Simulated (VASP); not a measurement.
**PdSO: relaxation of cell and atoms with LDA**

PdSO, a slab with vacuum:

```
CELL_PARAMETERS angstrom
3.32951 0.00000 0.00000
-1.66476 2.88344 0.00000
0.00000 0.00000 29.16413
ATOMIC_POSITIONS crystal
Pd 0.00000 0.00000 0.31184
O 0.33333 0.66667 0.34495
S 0.66667 0.33333 0.26901
```

* Program: VASP 6.6.1
* Task: relaxation of cell and atoms
* Functional: LDA
* Potentials or basis: VASP PAW LDA potentials, release 64 (Pd, O, S)
* Cutoff: 600 eV
* k mesh: 12 × 12 × 1
* Occupations: fermi-dirac, width 0.02 eV
* Spin: no spin polarisation
* Dipole correction: yes
* Further INCAR settings: ALGO = Normal; EDIFF = 1e-07; IBRION = 2; EDIFFG = -0.005; NSW = 80; ISIF = 3

| Item | Value |
| --- | --- |
| Relaxed cell | a = 3.256 Å, b = 3.256 Å, c = 22.110 Å, α = 90.00°, β = 90.00°, γ = 120.00° |
| Space group after relaxing (to 0.1 Å) | P3m1 (No. 156) |
| Energy gained by relaxing | 29.7 meV/atom |
| Ionic steps | 49 |
| Largest force after relaxing | 0.004 eV/Å |
| Band gap on the k mesh | 0.81 eV (least direct gap 1.32 eV) |

Forces on the atoms (eV/Å):
```
Pd   0.000  0.000 -0.001
O    0.000  0.000  0.004
S    0.000  0.000 -0.003
```

Step by step:
```tsv
step	energy change (eV)	largest force (eV/Å)	pressure (GPa)	volume (Å³)
1	0.0000	0.7966	-1.42	279.99
3	-0.0788	0.2285	-0.05	266.52
5	-0.0799	0.1114	-0.01	265.68
7	-0.0803	0.0319	-0.01	265.63
9	-0.0804	0.0157	-0.03	265.27
11	-0.0804	0.0028	-0.02	265.02
13	-0.0807	0.0165	-0.04	263.35
15	-0.0817	0.0630	-0.10	256.68
17	-0.0828	0.1096	-0.17	247.74
19	-0.0829	0.1091	-0.16	247.36
21	-0.0833	0.1060	-0.15	245.82
23	-0.0845	0.0884	-0.09	239.66
25	-0.0844	0.2030	0.39	215.30
27	-0.0859	0.0989	0.19	223.84
29	-0.0867	0.1071	0.28	207.51
31	-0.0885	0.0712	-0.03	203.58
33	-0.0884	0.0501	0.00	204.06
35	-0.0887	0.0303	-0.01	203.82
37	-0.0890	0.0253	0.00	203.23
39	-0.0890	0.0103	0.02	203.01
41	-0.0890	0.0098	0.01	203.04
43	-0.0890	0.0085	-0.01	203.08
45	-0.0890	0.0058	0.00	203.06
47	-0.0890	0.0061	0.00	203.06
49	-0.0890	0.0039	0.00	203.05
```

Final structure:
```cif
data_structure
_symmetry_space_group_name_H-M 'P 1'
_symmetry_Int_Tables_number 1
_cell_length_a 3.2564
_cell_length_b 3.2564
_cell_length_c 22.1096
_cell_angle_alpha 90.000
_cell_angle_beta 90.000
_cell_angle_gamma 120.000
_cell_volume 203.05
loop_
_atom_site_label
_atom_site_type_symbol
_atom_site_fract_x
_atom_site_fract_y
_atom_site_fract_z
_atom_site_occupancy
Pd1 Pd 0.00000 0.00000 0.31306 1
O1 O 0.33333 0.66667 0.35558 1
S1 S 0.66667 0.33333 0.25715 1
```

Levels at points of the mesh, in eV from the valence-band top:
| k point | band 8 | band 9 | band 10 | band 11 | band 12 | band 13 | band 14 | band 15 |
| --- | --- | --- | --- | --- | --- | --- | --- | --- |
| (0.00, 0.00, 0.00) | -1.55 | -0.63 | -0.63 | -0.30 | 2.93 | 2.93 | 5.17 | 6.29 |
| (0.50, 0.00, 0.00) | -2.63 | -2.00 | -1.76 | -0.98 | 2.05 | 2.57 | 6.75 | 7.42 |

Wall time 49 min on 1 thread of AMD EPYC 9R45 96-Core Processor (Zen 5), on a shared host, peak memory 0.42 GiB.

Caveat: the volume moved by over 15 % at a fixed basis, so the end points are rough; the relaxation moved the vacuum too, so the length across it says nothing of the material.
